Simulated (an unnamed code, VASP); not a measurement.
# One calculation of W, two programs

```
CELL_PARAMETERS angstrom
3.25367 1.87851 5.54881
-3.25367 1.87851 5.54881
0.00000 -3.75701 5.54881
ATOMIC_POSITIONS crystal
W 0.01019 0.65361 0.01019
W 0.01019 0.01019 0.65361
W 0.65361 0.01019 0.01019
W 0.98981 0.34639 0.98981
W 0.34639 0.98981 0.98981
W 0.98981 0.98981 0.34639
W 0.22118 0.63060 0.22118
W 0.22118 0.22118 0.63060
W 0.63060 0.22118 0.22118
W 0.77882 0.36940 0.77882
W 0.36940 0.77882 0.77882
W 0.77882 0.77882 0.36940
```

Alike in both runs: task single point; functional PBE; k mesh 3 × 3 × 3; occupations gaussian, width 0.1 eV; no spin polarisation.

|  | VASP | unnamed code |
| --- | --- | --- |
| version | VASP 6.6.1 | unnamed code |
| potentials or method | VASP PAW PBE potentials, release 64 (W_sv) | scalar-relativistic, plane waves, PAW |
| plane-wave cutoff (eV) | 520 | 420 |
| valence electrons in the cell | 168 | 168 |

|  | VASP | unnamed code | unnamed code less VASP |
| --- | --- | --- | --- |
| gap on the k mesh at the Fermi level (eV) | none | none | - |
| rms of the force components (eV/Å) | 4.317 | 4.177 | -0.1401 |

Atom by atom the forces differ by 0.155 eV/Å (rms over components). A gap of «none» marks a metal or a gap that the smearing closes.

The k mesh is coarse, so the values compare programs but aren't converged. Neither program's run includes spin-orbit coupling.
